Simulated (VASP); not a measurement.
KBr:

```xyz
2
Lattice="0.0000 3.3022 3.3022 3.3022 0.0000 3.3022 3.3022 3.3022 0.0000" Properties=species:S:1:pos:R:3 pbc="T T T"
K     0.0000    0.0000    0.0000
Br    3.3022    3.3022    3.3022
```

Base run:

```yaml
Program: VASP 6.6.1
Functional: HSE06
Potentials_or_basis: VASP PAW PBE potentials, release 64 (K_sv, Br)
Cutoff: 520 eV
k_mesh: 4 × 4 × 4
Occupations: gaussian, width 0.01 eV
Spin: no spin polarisation
```

Its results: band gap on the k mesh 5.59 eV; pressure 0.5 GPa.

Question: The run is repeated on the same cell with these changes: functional from HSE06 to PBE; further incar settings from ALGO = Normal; EDIFF = 1e-06; NBANDS = 15 to ALGO = Normal; EDIFF = 1e-07; NBANDS = 15. What comes out?

Answer: Band gap on the k mesh 4.43 eV; pressure 0.7 GPa.

Caveats: the PAW data sets were made with another functional, which shifts forces and pressure a little (at least some runs).

Wall time of the runs with 2 atoms in the input: PBE single point, 17 s; HSE06 single point, 9.4 min. They ran on one MPI rank of Intel Xeon Platinum 8488C (Sapphire Rapids). The times give a sense of scale, and aren't a controlled comparison. The hosts were shared with other jobs.
